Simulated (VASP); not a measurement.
# Si9Ge7 (Cm) in VASP: notebook, part 2 of 2

VASP 6.6.1. Earlier steps stand in the parts before.

### Step 3. Single point, PBEsol

This run uses another cell than the first one, of 20.96 Å³/atom.

The input, INCAR:

```
SYSTEM = Si9Ge7
PREC = Accurate ; ENCUT = 520
EDIFF = 1E-6 ; ISMEAR = 0
SIGMA = 0.1 ; LREAL = Auto
LASPH = .True. ; NELM = 100
ALGO = Normal ; ISIF = 2
LWAVE = .False. ; LCHARG = .True.
GGA = PS ; LELF = .True.
LVHAR = .True. ; NBANDS = 81
```

The input, KPOINTS:

```
Automatic mesh
0
Gamma
  4 3 3
  0 0 0
```

The input, POSCAR:

```
Si9Ge7
1.0
    0.0000000000      0.0000000000     -6.4138769800
   -3.8852182700     -6.7293954500      0.0000000000
   -3.8852182800      6.7293954500      0.0000000000
Si Ge
9 7
Direct
    0.9370987500      0.1666666600      0.8333333300
    0.9370987500      0.1666666600      0.3333333300
    0.9370987500      0.6666666600      0.8333333300
    0.9370987500      0.6666666600      0.3333333300
    0.4370987500      0.8333333400      0.1666666700
    0.4370987500      0.8333333400      0.6666666700
    0.5629012500      0.6666666600      0.3333333300
    0.0629012500      0.8333333400      0.1666666700
    0.0629012500      0.8333333400      0.6666666700
    0.4370987500      0.3333333400      0.1666666700
    0.4370987500      0.3333333400      0.6666666700
    0.5629012500      0.1666666600      0.8333333300
    0.5629012500      0.1666666600      0.3333333300
    0.5629012500      0.6666666600      0.8333333300
    0.0629012500      0.3333333400      0.1666666700
    0.0629012500      0.3333333400      0.6666666700
```

Potentials or basis: VASP PAW PBE potentials, release 64 (Si, Ge_d).

Command:

```
$ cat potpaw_PBE.64/Si/POTCAR potpaw_PBE.64/Ge_d/POTCAR > POTCAR
$ mpirun -np 1 vasp_std > vasp.out
```

OUTCAR:

```text
SYSTEM = Si9Ge7
   PREC = Accurate
   ENCUT = 520
   EDIFF = 1E-6
   ISMEAR = 0
   LREAL = Auto
   LASPH = .True.
   NELM = 100
   ISIF = 2
   GGA = PS

 ion  position               nearest neighbor table
   1  0.937  0.167  0.833-   9 2.38  16 2.38  15 2.38  12 2.40
   2  0.937  0.167  0.333-   8 2.38  15 2.38  16 2.38  13 2.40
   3  0.937  0.667  0.833-  16 2.38   9 2.38   8 2.38  14 2.40
   4  0.937  0.667  0.333-  15 2.38   8 2.38   9 2.38   7 2.40
   5  0.437  0.833  0.167-  13 2.38   7 2.38  14 2.38   8 2.40
   6  0.437  0.833  0.667-  12 2.38  14 2.38   7 2.38   9 2.40
[... 8 lines left out ...]
  15  0.063  0.333  0.167-   4 2.38   2 2.38   1 2.38  10 2.40
  16  0.063  0.333  0.667-   3 2.38   1 2.38   2 2.38  11 2.40

  LATTYP: Found a hexagonal cell.
 ALAT       =     7.7704365468
 C/A-ratio  =     0.8254204177

  Lattice vectors:

 A1 = (  -3.8852182700,  -6.7293954500,   0.0000000000)
 A2 = (  -3.8852182800,   6.7293954500,   0.0000000000)
 A3 = (   0.0000000000,   0.0000000000,  -6.4138769800)

Analysis of symmetry for initial positions (statically):
=====================================================================
 Subroutine PRICEL returns:
 Original cell was already a primitive cell.

 Routine SETGRP: Setting up the symmetry group for a
 hexagonal supercell.

 Subroutine GETGRP returns: Found  2 space group operations
 (whereof  2 operations were pure point group operations)
 out of a pool of 24 trial point group operations.

The static configuration has the point symmetry C_1h.

Analysis of symmetry for dynamics (positions and initial velocities):
=====================================================================
 Subroutine PRICEL returns:
 Original cell was already a primitive cell.

[... 145 lines left out ...]
  volume/ion in A,a.u.               =      20.96       141.46
  Fermi-wavevector in a.u.,A,eV,Ry     =   1.205764  2.278564 19.781067  1.453867
  Thomas-Fermi vector in A             =   2.341451
   LORBIT       =      0    0 simple, 1 ext, 2 COOP (PROOUT), +10 PAW based schemes
   GGA     = PS    functional components
   LHFCALC =     F    Hartree Fock is set to
   AEXX    =    0.0000 exact exchange contribution
   IVDW    =     0    specifies the selected vdW correction
   LEPSILON=     F    determine dielectric tensor
   LRPA    =     F    only Hartree local field effects (RPA)
 non-spin polarized calculation
 Gauss-broadening in eV      SIGMA  =   0.10
  energy-cutoff  :      520.00
  volume of cell :      335.38
 maximum number of plane-waves:      9050
 NGX is ok and might be reduce to    48
   NGX = 23   NGY = 29   NGZ = 29

 number of electron     133.9999897 magnetization

 Free energy of the ion-electron system (eV)
  ---------------------------------------------------
  ext. energy  EPLUGINS =         0.00000000
  ---------------------------------------------------
  free energy    TOTEN  =       -85.67850666 eV

  energy without entropy =      -85.67692999  energy(sigma->0) =      -85.67771833

 E-fermi :   5.8033     XC(G=0):  -9.8617

 val. band max:        5.6898894587   @ k =   0.0000   0.0000   0.0000
 cond. band min:       5.9026290351   @ k =   0.0000   0.0000   0.0000
 fundamental gap:      0.2127395764
 Fermi energy:         5.8032734530

 k-point     1 :       0.0000    0.0000    0.0000
  band No.  band energies     occupation
      1     -19.1457      2.00000
      2     -19.1424      2.00000
      3     -19.1309      2.00000
      4     -19.1089      2.00000
      5     -19.1021      2.00000
      6     -19.0521      2.00000
[... 1137 lines left out ...]
     78       8.9036      0.00000
     79       8.9811      0.00000
 [bands above 79 left out]

------------------------ aborting loop because EDIFF is reached ----------------------------------------

  FORCE on cell =-STRESS in cart. coord.  units (eV):
  Direction    XX          YY          ZZ          XY          YZ          ZX
  --------------------------------------------------------------------------------------
  -------------------------------------------------------------------------------------
  Total        1.4014401      1.4567684      1.1251719     -0.0479157     -0.0217464     -0.0376659
  in kB        6.6948835      6.9591948      5.3751102     -0.2289004     -0.1038859     -0.1799353
  external PRESSURE =       6.3430628 kB  Pullay stress =       0.0000000 kB

 VOLUME and BASIS-vectors are now :
 -----------------------------------------------------------------------------
  energy-cutoff  :      520.00
  volume of cell :      335.38
      direct lattice vectors                 reciprocal lattice vectors
     0.000000000  0.000000000 -6.413876980     0.000000000  0.000000000 -0.155911940
    -3.885218270 -6.729395450  0.000000000    -0.128692898 -0.074300880  0.000000000
    -3.885218280  6.729395450  0.000000000    -0.128692898  0.074300879  0.000000000

 POSITION                                       TOTAL-FORCE (eV/Angst)
 -----------------------------------------------------------------------------------
     -3.88522      4.48626     -6.01044         0.324327      0.190756     -0.130567
     -1.94261      1.12157     -6.01044         0.327363      0.185497     -0.130567
     -5.82783      1.12157     -6.01044        -0.327120     -0.188863     -0.258517
     -3.88522     -2.24313     -6.01044        -0.326452     -0.188477      0.124190
     -3.88522     -4.48626     -2.80350        -0.010375      0.374353      0.227167
     -5.82783     -1.12157     -2.80350         0.319012     -0.196162      0.227167
[... 8 lines left out ...]
     -1.94261     -1.12157     -0.40344         0.019071      0.011011      0.423518
     -3.88522      2.24313     -0.40344         0.014080      0.008129      0.424491
 -----------------------------------------------------------------------------------
    total drift:                               -0.000144     -0.000074     -0.005349

  FREE ENERGIE OF THE ION-ELECTRON SYSTEM (eV)
  ---------------------------------------------------
  free  energy   TOTEN  =       -85.6785066624 eV

  energy  without entropy=      -85.6769299888  energy(sigma->0) =      -85.67771833
```

stdout:

```text
POSCAR found type information on POSCAR SiGe
 POSCAR found :  2 types and      16 ions
 scaLAPACK will be used
 -----------------------------------------------------------------------------
|                                                                             |
|                                                                             |
|     You enforced a specific xc type in the INCAR file but a different       |
|     I HOPE YOU KNOW WHAT YOU ARE DOING!                                     |
|                                                                             |
 -----------------------------------------------------------------------------

 LDA part: xc-table for (Slater+PW92), standard interpolation
 POSCAR, INCAR and KPOINTS ok, starting setup
 FFT: planning ... GRIDC
 FFT: planning ... GRID_SOFT
 FFT: planning ... GRID
 WAVECAR not read
 entering main loop
```

Run time: 13 min. Hardware: 1 thread of Intel Xeon 8259CL, shared host; peak memory 0.54 GiB.

What came out:

* Free energy: -85.6785 eV
* Pressure: 0.6 GPa
* Largest force: 0.526 eV/Å
* Band gap on the k mesh: 0.21 eV

Forces in eV/Å, atoms in the order of the input:
```
Si   0.324  0.191 -0.131
Si   0.327  0.185 -0.131
Si  -0.327 -0.189 -0.259
Si  -0.326 -0.188  0.124
Si  -0.010  0.374  0.227
Si   0.319 -0.196  0.227
Si  -0.331 -0.191 -0.089
Si  -0.013 -0.013  0.025
Si  -0.018 -0.005  0.025
Ge  -0.364 -0.210 -0.124
Ge   0.010  0.006  0.025
Ge   0.377  0.200 -0.308
Ge   0.362  0.226 -0.308
Ge  -0.362 -0.209 -0.154
Ge   0.019  0.011  0.424
Ge   0.014  0.008  0.424
```

Levels at points of the mesh, in eV from the valence-band top:
```csv
k point,band 64,band 65,band 66,band 67,band 68,band 69,band 70,band 71
"(0.00, 0.00, 0.00)",-1.51,-0.33,-0.01,0.00,0.21,0.26,0.38,0.46
"(0.50, 0.00, 0.00)",-1.04,-1.03,-0.93,-0.93,0.41,0.52,0.58,0.66
```

Caveat: semilocal functionals underestimate gaps, and a narrow one can read as zero; the PAW data sets were made with another functional, which shifts forces and pressure a little.
